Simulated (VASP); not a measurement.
Here is a VASP 6.6.1 calculation.

INCAR

```
PREC = Accurate
ENCUT = 750
EDIFF = 1E-6
ISMEAR = 0
SIGMA = 0.2
LREAL = False
LASPH = True
NELM = 120
ALGO = Normal
ISIF = 2
LWAVE = False
LCHARG = False
GGA = PE
NBANDS = 35
GGA_COMPAT = False
```

File KPOINTS:

```
regular mesh
0
Gamma
  6 4 4
```

Contents of POSCAR:

```
Li2GeN
1.0
    3.3921116562     -0.0013082359      0.0209795202
   -0.0019171503      5.0918660708      0.0007787870
   -0.2670743719      0.0005582240      5.8524317749
Li Ge N
4 2 2
Direct
    0.7405201294      0.0119892888      0.3646506158
    0.2593574162      0.5118160803      0.6354000106
    0.2594966001      0.9880072214      0.6353402827
    0.7406319339      0.4881801375      0.3646083842
    0.7856832298      0.7500092772      0.9418589280
    0.2143093891      0.2500072275      0.0581411582
    0.7573198321      0.7499868790      0.6293325964
    0.2426814694      0.2500038883      0.3706680241
```

Potentials or basis: VASP PAW PBE potentials, release 64 (Li_sv, Ge_d, N).

Launch:

```console
$ cat potpaw_PBE.64/Li_sv/POTCAR potpaw_PBE.64/Ge_d/POTCAR potpaw_PBE.64/N/POTCAR > POTCAR
$ mpirun -np 1 vasp_std > vasp.out
```

(1) Predict the pressure.

(2) Estimate the largest force.

(3) What does it give for the band gap on the k mesh?

Answers

(1) -0.2 GPa.

(2) 0.036 eV/Å.

(3) zero (bands 25 and 26 overlap by 4.08 eV).

Run time: the PBE single point behind this (8 atoms in its input) took 13 min of wall time on one MPI rank of Intel Xeon 8259CL. The host was shared, so the time is rough.
